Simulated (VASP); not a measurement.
Here is a VASP 6.6.1 calculation.

Contents of INCAR:

```
ALGO     = Normal         # electronic algorithm
EDIFF    = 1E-7           # SCF threshold, eV
ENCUT    = 520            # plane-wave cutoff, eV
GGA      = CA             # functional
ISIF     = 2              # what is computed and relaxed
ISMEAR   = 0              # smearing method
LASPH    = T              # aspherical terms in the spheres
LCHARG   = F              # write CHGCAR
LREAL    = F              # projectors in reciprocal space
LWAVE    = F              # write WAVECAR
NBANDS   = 20             # bands
NELM     = 100            # most SCF steps
PREC     = Accurate       # precision mode
SIGMA    = 0.05           # smearing width, eV
```

Contents of KPOINTS:

```
k-points
0
Gamma
  12 12 2
```

Contents of POSCAR:

```
Te2Mo
1.0
    3.5602328140      0.0000000000      0.0000000000
   -1.7801164070      3.0832520603      0.0000000000
    0.0000000000      0.0000000000     17.5240578200
Te Mo
2 1
Direct
    0.3333333333      0.6666666667      0.8978554500
    0.3333333333      0.6666666667      0.1021445500
   -0.0178071106      0.0486499310      0.0000000000
```

Potentials or basis: VASP PAW LDA potentials, release 64 (Te, Mo_sv).

Run with:

```bash
$ cat potpaw_LDA.64/Te/POTCAR potpaw_LDA.64/Mo_sv/POTCAR > POTCAR
$ mpirun -np 1 vasp_std > vasp.out
```

(1) What does it give for the band gap on the k mesh?

(2) Estimate the largest force.

Results:

(1) 0.94 eV (least direct gap 1.03 eV).

(2) 2.654 eV/Å.

Caveat: the cell differs from its parent crystal (atom 3 (Mo) moved by (-0.150, +0.150) A along x and y); there is no dipole correction, which matters where the two faces differ; spin-orbit coupling is left out, which moves the levels of the heavy elements.

Cost: the LDA single point behind this (3 atoms in its input) took 16 min on one MPI rank of Intel Xeon 8481C. The host was shared, so the time is rough.
